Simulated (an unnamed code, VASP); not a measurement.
# HfGe in VASP and in the unnamed code

```
Hf Ge
1.0
     3.13334    0.00000    0.00000
     0.00000    3.13334    0.00000
     0.00000    0.00000    3.13334
Hf Ge
1 1
Direct
  0.00000 0.00000 0.00000
  0.50000 0.50000 0.50000
```

Change from the starting cell: volume scaled by 0.85, LAPW.

Alike in both runs: task single point; functional PBEsol; k mesh 13 × 13 × 13; occupations fermi-dirac, width 0.05 eV; no spin polarisation.

|  | VASP | unnamed code |
| --- | --- | --- |
| version | VASP 6.6.1 | unnamed code |
| potentials or method | VASP PAW PBE potentials, release 64 (Hf_pv, Ge_d), cutoff 500 eV | all-electron LAPW, scalar-relativistic |

|  | VASP | unnamed code | unnamed code less VASP |
| --- | --- | --- | --- |
| pressure (GPa) | 28.4 | 28.6 | +0.17 |

VASP's potentials were made for PBE, not for PBEsol. Both programs put the cell under a high pressure, so it lies far from rest at this level. The unnamed code ran all-electron here, and VASP with PAW potentials.

Spin-orbit coupling is off throughout.

Time and hardware:

|  | VASP | unnamed code |
| --- | --- | --- |
| wall time | not given | 38 s |
| run on | 1 core | 1 thread |
| processor | Intel Xeon 8259CL | Arm Neoverse V1 |
| launch command | `mpirun -np 1 vasp_std > vasp.out` | `dft run input.yaml --threads 1 --pin off --max-ram 2048MiB --backend cpu --events-out ev --progress --plain --runs-dir out` |

Each time is that of a single run on a host shared with other jobs, which can slow it. A run may also have computed things that aren't shown. The unnamed code was a development build. These times show the scale of the cost.
